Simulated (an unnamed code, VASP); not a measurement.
# One calculation of CoCu3HgSe4, two programs

Contents of INCAR:

```
PREC     = Accurate       # precision mode
ENCUT    = 590            # plane-wave cutoff, eV
EDIFF    = 1E-6           # SCF threshold, eV
ISMEAR   = 0              # smearing method
SIGMA    = 0.05           # smearing width, eV
LREAL    = F              # projectors in reciprocal space
LASPH    = T              # aspherical terms in the spheres
NELM     = 300            # most SCF steps
ALGO     = All            # electronic algorithm
ISIF     = 2              # what is computed and relaxed
LWAVE    = F              # write WAVECAR
LCHARG   = F              # write CHGCAR
ISPIN    = 2              # spin polarisation
MAGMOM   = 4 0 0 0 0 0 0 0 0 # initial moments
LORBIT   = 11             # projections on sites
LMAXMIX  = 4              # l up to which the mixer works
LDAU     = T              # DFT+U
LDAUTYPE = 1            
LDAUL    = 2 -1 -1 -1     # shell
LDAUU    = 4 0 0 0        # U, eV
LDAUJ    = 0.9 0 0 0    
LDAUPRINT= 1            
NBANDS   = 53             # bands
GGA_COMPAT= F            
ISEARCH  = 1            
KPAR     = 4
```

KPOINTS

```
Automatic mesh
0
Gamma
  3 3 3
```

POSCAR

```
CoCu3HgSe4
1.0
    5.8590722900      0.0000000000      0.0000000000
    0.0000000000      5.8590722900      0.0000000000
    0.0000000000      0.0000000000      5.8590722900
Co Cu Hg Se
1 3 1 4
Direct
    0.0000000000      0.0000000000      0.0000000000
    0.0000000000      0.5000000000      0.0000000000
    0.0000000000      0.0000000000      0.5000000000
    0.5000000000      0.0000000000      0.0000000000
    0.5000000000      0.5000000000      0.5000000000
    0.2257320000      0.2257320000      0.2257320000
    0.7742680000      0.7742680000      0.2257320000
    0.2257320000      0.7742680000      0.7742680000
    0.7742680000      0.2257320000      0.7742680000
```

Input for the unnamed code:

```yaml
crystal:
  lattice:
    - [5.85907229, 0.0, 0.0]
    - [0.0, 5.85907229, 0.0]
    - [0.0, 0.0, 5.85907229]
  atoms:
    - { symbol: Co, position: [0.0, 0.0, 0.0], spin: 4.0 }
    - { symbol: Cu, position: [0.0, 0.5, 0.0] }
    - { symbol: Cu, position: [0.0, 0.0, 0.5] }
    - { symbol: Cu, position: [0.5, 0.0, 0.0] }
    - { symbol: Hg, position: [0.5, 0.5, 0.5] }
    - { symbol: Se, position: [0.225732, 0.225732, 0.225732] }
    - { symbol: Se, position: [0.774268, 0.774268, 0.225732] }
    - { symbol: Se, position: [0.225732, 0.774268, 0.774268] }
    - { symbol: Se, position: [0.774268, 0.225732, 0.774268] }
basis:
  ecutwfc: 420
  ecutrho_ratio: 4
kpoints:
  mp_grid: { grid: [3, 3, 3] }
hamiltonian:
  xc: lda
  hubbard: { sites: [{ site: 0, l: d, u: 4.0, j: 0.9 }] }
scf:
  occupations: { method: gaussian, width: 0.05 }
  lower_state_search: "off"
  max_iter: 150
output:
  forces: true
  stress: true
  eigenvalues: true
  populations: true
  hubbard: { sites: [{ site: 0, l: d }] }
magnetization:
  spin_polarized: true
```

Alike in both runs: task single point; functional LDA; k mesh 3 × 3 × 3; occupations gaussian, width 0.05 eV; collinear spin; Hubbard terms Co d U = 4.0 eV, J = 0.9 eV.

```csv
,VASP,unnamed code
version,VASP 6.6.1,unnamed code
potentials or method,"VASP PAW LDA potentials, release 64 (Co, Cu, Hg, Se)","scalar-relativistic, plane waves, PAW"
plane-wave cutoff (eV),590,420
valence electrons in the cell,78,158
```

VASP gave:

* gap on the k mesh at the Fermi level (eV): none
* pressure (GPa): -4.3
* rms of the force components (eV/Å): 0.415
* net moment per atom (μB): 0.35
* size of the moment on the site where the two differ most (μB): 2.07

Question: Which values does the unnamed code return?

Answer: gap on the k mesh at the Fermi level (eV): none; pressure (GPa): -5.2; rms of the force components (eV/Å): 0.012; net moment per atom (μB): 0.10; size of the moment on the site where the two differ most (μB): 1.33.

The net moments are unlike, so the other rows may belong to different states. LDA's correlation is that of Perdew and Zunger in VASP and of Perdew and Wang (1992) in the unnamed code. Site moments also hang on the region over which each program counts them. The programs project onto different local orbitals, so the same U acts differently, and such runs can settle in different states. Atom by atom the forces differ by 0.403 eV/Å (rms over components). A gap of «none» marks a metal or a gap that the smearing closes. VASP's potentials hold 78 valence electrons a cell and the unnamed code's 158, so a difference there can come from the potentials and not from the codes. The unnamed code's warnings: filled band counts differ across k points.

Neither program's run includes spin-orbit coupling.

Run times:

|  | unnamed code | VASP |
| --- | --- | --- |
| wall time | 51 s | not given |
| run on | 4 threads | 4 cores (one MPI rank each) |
| processor | Arm Neoverse V2 | Intel Xeon 6975P-C (Granite Rapids) |
| launch command | `dft run input.yaml --threads 4 --pin off --max-ram 6144MiB --backend cpu --events-out ev --progress --plain --runs-dir out` | `mpirun -np 4 vasp_std > vasp.out` |

Each time is that of a single run on a host shared with other jobs, which can slow it. A run may also have computed things that aren't shown. The unnamed code was a development build. These times show the scale of the cost.
